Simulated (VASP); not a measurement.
A run of VASP 6.6.1 is set up as follows.

Contents of INCAR:

```
SYSTEM = Mo
PREC = Accurate ; ENCUT = 500
EDIFF = 1E-7 ; ISMEAR = 0
SIGMA = 0.1 ; LREAL = .False.
LASPH = .True. ; NELM = 120
ALGO = Normal ; ISIF = 3
LWAVE = .False. ; LCHARG = .False.
GGA = PE ; IBRION = 2
NSW = 100 ; EDIFFG = -0.002
GGA_COMPAT = .False. ; NELMIN = 4
```

File KPOINTS:

```
Automatic mesh
0
Gamma
  18 18 18
  0 0 0
```

The input POSCAR:

```
Mo
1.0
   -1.5816278925      1.5816278925      1.5816278925
    1.5816278925     -1.5816278925      1.5816278925
    1.5816278925      1.5816278925     -1.5816278925
Mo
1
Direct
    0.0000000000      0.0000000000      0.0000000000
```

Potentials or basis: VASP PAW PBE potentials, release 64 (Mo_sv).

Command:

```bash
$ cat potpaw_PBE.64/Mo_sv/POTCAR > POTCAR
$ mpirun -np 1 vasp_std > vasp.out
```

(1) What does it give for the space group after relaxing (to 0.1 Å)?

(2) Predict the relaxed volume.

(3) Estimate the relaxed cell.

## Answers

(1) Im-3m (No. 229).

(2) 15.82 Å³/atom.

(3) a = 2.739 Å, b = 2.739 Å, c = 2.739 Å, α = 109.47°, β = 109.47°, γ = 109.47°.

The PBE cell relaxation behind this took 28 s (wall time) on one MPI rank of Intel Xeon 8481C. The host was shared with other jobs.
